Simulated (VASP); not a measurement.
AcS6C3H3, 13 atoms in the cell. The cell holds a molecule in a box, 13 atoms: a = 15.670 Å, b = 16.700 Å, c = 11.970 Å, α = 90.00°, β = 90.00°, γ = 90.00°. 

| Item | Value |
| --- | --- |
| Program | VASP 6.6.1 |
| Task | single point |
| Functional | PBE |
| Potentials or basis | VASP PAW PBE potentials, release 64 (Ac, S, C, H) |
| Cutoff | 520 eV |
| k mesh | 1 × 1 × 1 |
| Occupations | gaussian, width 0.01 eV |
| Spin | no spin polarisation |
| Dipole correction | no |
| Further INCAR settings | ALGO = Normal; EDIFF = 1e-06; NBANDS = 43 |

Potentials or basis: VASP PAW PBE potentials, release 64 (Ac, S, C, H).

The run is started by

```bash
$ cat potpaw_PBE.64/Ac/POTCAR potpaw_PBE.64/S/POTCAR potpaw_PBE.64/C/POTCAR potpaw_PBE.64/H/POTCAR > POTCAR
$ mpirun -np 1 vasp_gam > vasp.out
```

Hardware: 1 thread of Intel(R) Xeon(R) Platinum 8488C (Sapphire Rapids), with other jobs on the host.

**Question.** How long does it take, and how much memory?

**Answer.** Wall time 9 min on 1 thread of Intel(R) Xeon(R) Platinum 8488C (Sapphire Rapids), on a shared host, peak memory 2.1 GiB. Counts: scf iterations 26, k points 1.
